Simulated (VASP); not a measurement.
# CF4 in VASP: notebook, part 2 of 3

VASP 6.6.1. The steps go on from the part before.

**3. Single point, PBE+D3(BJ)**

INCAR reads:

```
PREC = Accurate
ENCUT = 520
EDIFF = 1E-6
ISMEAR = -1
SIGMA = 0.02
LREAL = Auto
LASPH = T
NELM = 80
ALGO = Normal
ISIF = 2
LWAVE = F
LCHARG = F
GGA = PE
IVDW = 12
NBANDS = 154
```

KPOINTS reads:

```
regular mesh
0
Gamma
  1 1 1
```

POSCAR reads:

```
CF4
1.0
    8.9958830000      0.0000000000      0.0000000000
    0.0000000000      8.9958830000      0.0000000000
    0.0000000000      0.0000000000      8.9958830000
C F
8 32
Direct
    1.0477014874      0.3187569247      0.6576786292
    0.4494833915      0.5754410101      1.0000574707
    0.0524017487      0.2982808914      0.1864074933
    0.2484803326      0.8815365873      0.5850676359
    0.8142724844      0.6422826975      0.4483828880
    0.9326488573      0.8640508108      0.0495560025
    0.5226168460      0.1105061060      0.1718008115
    0.6214954107      0.1085830040      0.7231752569
    0.9365728745      0.3006819898      0.5590112722
    1.0828620159      0.1993022808      0.7218079648
    1.1706910817      0.3828306793      0.5914927973
    1.0037480479      0.4180801373      0.7633825384
    0.5594781524      0.6573451433      0.9335937339
    0.5192375223      0.4722715936      1.0870861704
    0.3576636112      0.6702510471      1.0751807243
    0.3693911982      0.4970162462      0.9060033351
    0.1208552846      0.4265062140      0.1983907527
   -0.0911416923      0.3404446234      0.1922879611
    0.0791695490      0.2422886114      0.0475106224
    0.0996233499      0.2055051183      0.2884652902
    0.3293173110      0.8636617439      0.7153383387
    0.1088942575      0.9263459740      0.6118910173
    0.3127097140      0.9872293804      0.5064538967
    0.2388537067      0.7549231132      0.5062315728
    0.7961864333      0.7732759530      0.3836088131
    0.9531804716      0.6129359397      0.4452592369
    0.7770888083      0.6586902031      0.5944385893
    0.7295003726      0.5362675348      0.3867658128
    1.0081389453      0.8680526414     -0.0817040417
    0.9408081452      0.9941436544      0.1160864364
    0.7957529016      0.8223094942      0.0230661070
    1.0045706464      0.7604589788      0.1367403289
    0.6417602363      0.1849179230      0.1173981476
    0.4545301445      0.1968678339      0.2702680771
    0.4354436357      0.0768462640      0.0617838182
    0.5720283379     -0.0162741112      0.2440227380
    0.7377374739      0.1914542463      0.7860484624
    0.5866127872     -0.0045131756      0.8091256856
    0.5048531645      0.1909095527      0.7042666073
    0.6703177442      0.0578042200      0.5897364383
```

Potentials or basis: VASP PAW PBE potentials, release 64 (C, F).

Launch:

```
$ cat potpaw_PBE.64/C/POTCAR potpaw_PBE.64/F/POTCAR > POTCAR
$ mpirun -np 1 vasp_gam > vasp.out
```

OUTCAR:

```text
PREC = Accurate
   ENCUT = 520
   EDIFF = 1E-6
   ISMEAR = -1
   LREAL = Auto
   LASPH = T
   NELM = 80
   ISIF = 2
   GGA = PE
   IVDW = 12
 IVDW          = 12

 ion  position               nearest neighbor table
   1  0.048  0.319  0.658-  10 1.26   9 1.35  12 1.36  11 1.38
   2  0.449  0.575  0.000-  16 1.32  15 1.37  14 1.37  13 1.37
   3  0.052  0.298  0.186-  20 1.31  17 1.31  18 1.35  19 1.37
   4  0.248  0.882  0.585-  23 1.32  22 1.34  24 1.34  21 1.39
   5  0.814  0.642  0.448-  26 1.28  25 1.32  28 1.34  27 1.36
   6  0.933  0.864  0.050-  31 1.31  30 1.32  29 1.36  32 1.38
   7  0.523  0.111  0.172-  35 1.30  34 1.33  33 1.36  36 1.39
   8  0.621  0.109  0.723-  39 1.30  38 1.32  40 1.36  37 1.40
   9  0.937  0.301  0.559-   1 1.35
  10  0.083  0.199  0.722-   1 1.26
  11  0.171  0.383  0.591-   1 1.38
  12  0.004  0.418  0.763-   1 1.36
  13  0.559  0.657  0.934-   2 1.37
  14  0.519  0.472  0.087-   2 1.37
[... 24 lines left out ...]
  39  0.505  0.191  0.704-   8 1.30
  40  0.670  0.058  0.590-   8 1.36

  LATTYP: Found a simple cubic cell.
 ALAT       =     8.9958830000

  Lattice vectors:

 A1 = (   8.9958830000,   0.0000000000,   0.0000000000)
 A2 = (   0.0000000000,   8.9958830000,   0.0000000000)
[... 236 lines left out ...]
  band No.  band energies     occupation
      1     -31.1773      2.00000
      2     -31.1121      2.00000
      3     -30.9982      2.00000
      4     -30.9695      2.00000
      5     -30.9294      2.00000
      6     -30.8653      2.00000
[... 132 lines left out ...]
    139       5.4090      0.00000
    140       5.5539      0.00000
 [bands above 140 left out]

------------------------ aborting loop because EDIFF is reached ----------------------------------------

 Edisp (eV)   -1.15284

 E8    (eV) :    -0.2603

  FORCE on cell =-STRESS in cart. coord.  units (eV):
  Direction    XX          YY          ZZ          XY          YZ          ZX
  --------------------------------------------------------------------------------------
  -------------------------------------------------------------------------------------
  Total       5.06561     5.83471     1.56324    -0.87099    -1.84607    -1.46734
  in kB      11.14837    12.84099     3.44038    -1.91686    -4.06281    -3.22931
  external pressure =        9.14 kB  Pullay stress =        0.00 kB

 VOLUME and BASIS-vectors are now :
 -----------------------------------------------------------------------------
  energy-cutoff  :      520.00
  volume of cell :      728.00
      direct lattice vectors                 reciprocal lattice vectors
     8.995883000  0.000000000  0.000000000     0.111161962  0.000000000  0.000000000
     0.000000000  8.995883000  0.000000000     0.000000000  0.111161962  0.000000000
     0.000000000  0.000000000  8.995883000     0.000000000  0.000000000  0.111161962

 POSITION                                       TOTAL-FORCE (eV/Angst)
 -----------------------------------------------------------------------------------
      0.42912      2.86750      5.91640        -0.139903      3.900483     -0.575545
      4.04350      5.17660      0.00052         0.971901      0.255401      0.622024
      0.47140      2.68330      1.67690        -0.588485      1.162067     -2.033281
      2.23530      7.93020      5.26320        -0.255121     -0.257152      0.661792
      7.32510      5.77790      4.03360        -1.649963      0.784862      1.510085
      8.39000      7.77290      0.44580         2.050639     -1.340988     -0.370750
[... 32 lines left out ...]
      4.54160      1.71740      6.33550        -1.270793      1.409713     -0.212939
      6.03010      0.52000      5.30520        -0.005702      0.054276      0.204103
 -----------------------------------------------------------------------------------
    total drift:                                0.027480      0.011849     -0.009301

  FREE ENERGIE OF THE ION-ELECTRON SYSTEM (eV)
  ---------------------------------------------------
  free  energy   TOTEN  =      -204.8520158182 eV

  energy  without entropy=     -204.8520158182  energy(sigma->0) =     -204.85201582
```

OSZICAR:

```text
N       E                     dE             d eps       ncg     rms          rms(c)
DAV:   1     0.265292770060E+04    0.26529E+04   -0.16095E+05   332   0.161E+03
DAV:   2    -0.357321746610E+01   -0.26565E+04   -0.25960E+04   382   0.411E+02
DAV:   3    -0.213616258711E+03   -0.21004E+03   -0.20928E+03   344   0.125E+02
DAV:   4    -0.217396274276E+03   -0.37800E+01   -0.37723E+01   384   0.183E+01
DAV:   5    -0.217476191081E+03   -0.79917E-01   -0.79838E-01   360   0.247E+00    0.277E+01
DAV:   6    -0.203646806068E+03    0.13829E+02   -0.60706E+01   360   0.221E+01    0.127E+01
DAV:   7    -0.203678749491E+03   -0.31943E-01   -0.41007E+00   360   0.591E+00    0.649E+00
DAV:   8    -0.203689375088E+03   -0.10626E-01   -0.26045E-01   360   0.207E+00    0.133E+00
DAV:   9    -0.203699606868E+03   -0.10232E-01   -0.55876E-02   360   0.869E-01    0.331E-01
DAV:  10    -0.203699672384E+03   -0.65516E-04   -0.81537E-03   360   0.354E-01    0.150E-01
DAV:  11    -0.203699421025E+03    0.25136E-03   -0.12325E-03   360   0.170E-01    0.570E-02
DAV:  12    -0.203699303621E+03    0.11740E-03   -0.24489E-04   360   0.824E-02    0.242E-02
DAV:  13    -0.203699226038E+03    0.77584E-04   -0.15127E-04   360   0.775E-02    0.186E-02
DAV:  14    -0.203699185613E+03    0.40424E-04   -0.40368E-05   368   0.438E-02    0.114E-02
DAV:  15    -0.203699179243E+03    0.63707E-05   -0.30968E-05   360   0.282E-02    0.840E-03
DAV:  16    -0.203699177993E+03    0.12498E-05   -0.47881E-06   336   0.145E-02    0.279E-03
DAV:  17    -0.203699178031E+03   -0.38297E-07   -0.21780E-06   248   0.664E-03
   1 F= -.20485202E+03 E0= -.20485202E+03  d E =-.986246E-11
```

Run time: 92 s. Hardware: 1 thread of Intel Xeon 6975P-C (Granite Rapids), shared host; peak memory 0.65 GiB.

What came out:

```
Free energy                : -204.8520 eV
Pressure                   : 0.9 GPa
Largest force              : 3.945 eV/Å
Band gap on the k mesh     : 8.52 eV
Dispersion energy per atom : -0.029 eV
```

Forces on the atoms (eV/Å):
```
C   -0.140  3.900 -0.576
C    0.972  0.255  0.622
C   -0.588  1.162 -2.033
C   -0.255 -0.257  0.662
C   -1.650  0.785  1.510
C    2.051 -1.341 -0.371
C    1.920 -0.209  1.153
C    2.321  0.060 -0.355
F    0.348 -0.073 -0.121
F    0.847 -3.151  1.107
F   -0.669 -0.625 -0.194
F   -0.341  0.103 -0.161
F   -0.999 -0.467  0.088
F   -0.371  0.925  0.437
F    0.811 -0.726 -0.078
F   -0.513  0.056 -1.122
F    1.968  1.341  0.310
F   -0.849 -1.405  0.530
F    0.039 -0.153  0.526
F   -0.341 -0.735  0.630
F   -1.051 -0.245 -1.164
F   -0.220 -0.178  0.682
F    0.848  0.539 -0.682
F    0.596 -0.075  0.375
F   -0.887  0.874 -0.898
F    2.977 -1.450 -0.523
F   -0.605 -0.230  0.121
F    0.054  0.099 -0.144
F   -0.176  0.259  0.162
F   -0.345  0.582  0.327
F   -0.990 -0.112  0.124
F   -0.539  0.395 -0.262
F    0.049 -0.255  0.144
F   -0.459  0.245  0.433
F   -1.206 -0.605 -0.964
F   -0.408  0.767 -0.624
F   -1.207 -0.774 -0.356
F    0.287 -0.747  0.691
F   -1.271  1.410 -0.213
F   -0.006  0.054  0.204
```

Levels at points of the mesh, in eV from the valence-band top:
| k point | band 124 | band 125 | band 126 | band 127 | band 128 | band 129 | band 130 | band 131 | band 132 | band 133 |
| --- | --- | --- | --- | --- | --- | --- | --- | --- | --- | --- |
| (0.00, 0.00, 0.00) | -0.16 | -0.13 | -0.05 | -0.04 | 0.00 | 8.52 | 10.35 | 10.44 | 10.49 | 10.52 |

Caveat: the k points lie up to 0.70 Å⁻¹ apart.

**4. Single point, PBE+D3(BJ)**

INCAR reads:

```
SYSTEM = CF4
PREC     = Accurate       ! precision mode
ENCUT    = 520            ! plane-wave cutoff, eV
EDIFF    = 1E-6           ! SCF threshold, eV
ISMEAR   = -1             ! smearing method
SIGMA    = 0.02           ! smearing width, eV
LREAL    = Auto         
LASPH    = .True.         ! aspherical terms in the spheres
NELM     = 80             ! most SCF steps
ALGO     = Normal         ! electronic algorithm
ISIF     = 2              ! what is computed and relaxed
LWAVE    = .False.        ! write WAVECAR
LCHARG   = .False.        ! write CHGCAR
GGA      = PE             ! functional
IVDW     = 12             ! dispersion correction
NBANDS   = 154            ! bands
```

KPOINTS reads:

```
Automatic mesh
0
Gamma
  1 1 1
  0 0 0
```

POSCAR reads:

```
CF4
1.0
    8.9958830000      0.0000000000      0.0000000000
    0.0000000000      8.9958830000      0.0000000000
    0.0000000000      0.0000000000      8.9958830000
C F
8 32
Direct
    1.0641534578      0.3371431131      0.6833792747
    0.4290407067      0.5624239444      1.0477904170
    0.0496115834      0.3463584397      0.1760805471
    0.2270927712      0.8630281208      0.6101013097
    0.7935407786      0.6401372717      0.4313862241
    0.9336826635      0.8502556114      0.0382841796
    0.5170587479      0.1089387223      0.1552932603
    0.6008526345      0.1198437107      0.7241090174
    0.9378178885      0.3071738483      0.6078891866
    1.0863191529      0.2198561275      0.7698966294
    1.1800064541      0.3696691031      0.6051879510
    1.0278146125      0.4624559924      0.7639494644
    0.5535865684      0.6226737275      0.9953775522
    0.4568756619      0.4537742432      1.1487477105
    0.3393218876      0.6676165086      1.0991027785
    0.3691911066      0.4920584227      0.9318484911
    0.1410089482      0.4658686646      0.1940665524
   -0.0898855621      0.3817857569      0.2070169210
    0.0704433350      0.2942234798      0.0448316191
    0.1080049618      0.2451121252      0.2741809781
    0.3056842780      0.8089255941      0.7262877919
    0.0897521677      0.8933642201      0.6476518203
    0.3036611303      0.9826495076      0.5674818136
    0.2411325270      0.7571463524      0.4883789618
    0.8014110455      0.7860818110      0.3832308624
    0.9353834415      0.5962838779      0.4351212660
    0.7434178501      0.6469514999      0.5734289786
    0.7067010542      0.5431373440      0.3550068404
    1.0127410505      0.8645399234     -0.0916085725
    0.9427201310      0.9822382083      0.1083384477
    0.7911174478      0.8286012613      0.0147067275
    0.9966559147      0.7454854626      0.1204884501
    0.6190498476      0.1935996722      0.0953436144
    0.4516288173      0.1908762041      0.2615863279
    0.4098319198      0.0709769124      0.0551919139
    0.5730510279     -0.0265565926      0.2004805976
    0.7140043951      0.1963787212      0.7763329070
    0.5815104532     -0.0003779507      0.8184077094
    0.4827097018      0.2086398856      0.7210187149
    0.6239743225      0.0713548631      0.5880356603
```

Launch:

```
$ cat potpaw_PBE.64/C/POTCAR potpaw_PBE.64/F/POTCAR > POTCAR
$ mpirun -np 1 vasp_gam > vasp.out
```

It took 92 s on 1 thread of Intel Xeon 6975P-C (Granite Rapids), shared host; peak memory 0.65 GiB.

It converged, with:

- Free energy: -204.4555 eV
- Pressure: 0.5 GPa
- Largest force: 3.429 eV/Å
- Band gap on the k mesh: 8.41 eV
- Dispersion energy per atom: -0.029 eV

Forces in eV/Å, atoms in the order of the input:
```
C   -2.541  0.995  1.408
C    0.181 -1.036 -0.679
C    2.402  0.391  2.415
C    2.537 -1.568 -1.209
C    0.463  1.044  1.317
C    1.075  1.592 -0.445
C   -1.540 -1.318 -0.195
C   -0.497 -0.884  1.041
F    0.355 -0.094 -1.186
F    0.687 -0.366  0.519
F    1.170 -0.115 -1.372
F    0.450 -0.407  0.365
F    0.917  0.500  0.546
F    0.160  1.041  0.363
F   -0.061  0.102  0.410
F   -1.116 -0.277 -0.797
F   -0.672  0.607 -0.096
F   -0.223 -0.258 -0.167
F   -0.559 -0.727 -2.226
F   -1.015 -0.240  0.236
F   -0.719 -0.581  0.050
F   -0.306 -0.197 -0.617
F   -0.543  0.773 -0.581
F   -0.925  1.535  2.028
F   -1.054 -1.236 -0.572
F    0.149 -0.740 -0.309
F   -0.276 -0.222 -0.274
F    0.599  1.324  0.023
F   -0.741 -0.450  0.590
F    0.411  0.399  0.482
F   -0.678 -0.994 -0.565
F   -0.097 -0.564  0.154
F    1.186  0.090 -0.675
F    0.142 -0.868  0.736
F    0.124  0.454 -0.013
F   -0.013  1.449  0.457
F    1.124  0.544  0.208
F   -0.229  0.693 -0.814
F   -0.852  0.122  0.370
F    0.524 -0.514 -0.925
```

Stress tensor (GPa, compression positive):
```
 0.92  0.43 -0.13
 0.43 -0.85 -0.14
-0.13 -0.14  1.53
```

Levels at points of the mesh, in eV from the valence-band top:
| k point | band 126 | band 127 | band 128 | band 129 | band 130 | band 131 |
| --- | --- | --- | --- | --- | --- | --- |
| (0.00, 0.00, 0.00) | -0.09 | -0.05 | 0.00 | 8.41 | 9.88 | 10.20 |

Caveat: the k points lie up to 0.70 Å⁻¹ apart.

(Part 2 of 3 ends here.)
